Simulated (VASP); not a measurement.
Al, 13 atoms in the cell. The cell holds a slab with vacuum, 13 atoms: a = 5.714 Å, b = 5.714 Å, c = 19.675 Å, α = 90.00°, β = 90.00°, γ = 90.00°. 

| Property | Result |
| --- | --- |
| Program | VASP 6.6.1 |
| Task | relaxation of the atoms |
| Functional | PBE |
| Potentials or basis | VASP PAW PBE potentials, release 64 (Al) |
| Cutoff | 520 eV |
| k mesh | 5 × 5 × 1 |
| Occupations | gaussian, width 0.1 eV |
| Spin | no spin polarisation |
| Dipole correction | yes |
| Atoms held fixed (from 0) | [0, 1, 2, 3, 4, 5, 6, 7, 8, 9, 10, 11] |
| Further INCAR settings | ALGO = Normal; EDIFF = 1e-06; IBRION = 2; EDIFFG = -0.025; NSW = 36 |
| Atoms held along some axes (from 0) | atom 12 along a and b |

Potentials or basis: VASP PAW PBE potentials, release 64 (Al).

The run is started by

```console
$ cat potpaw_PBE.64/Al/POTCAR > POTCAR
$ mpirun -np 1 vasp_std > vasp.out
```

Hardware: 1 thread of AMD EPYC 7R13 (shared host).

Q: Estimate the wall time of this run.

A: Wall time 18 min on 1 thread of AMD EPYC 7R13, on a shared host, peak memory 0.65 GiB. Counts: scf iterations 67, k points 6, ion steps 5.
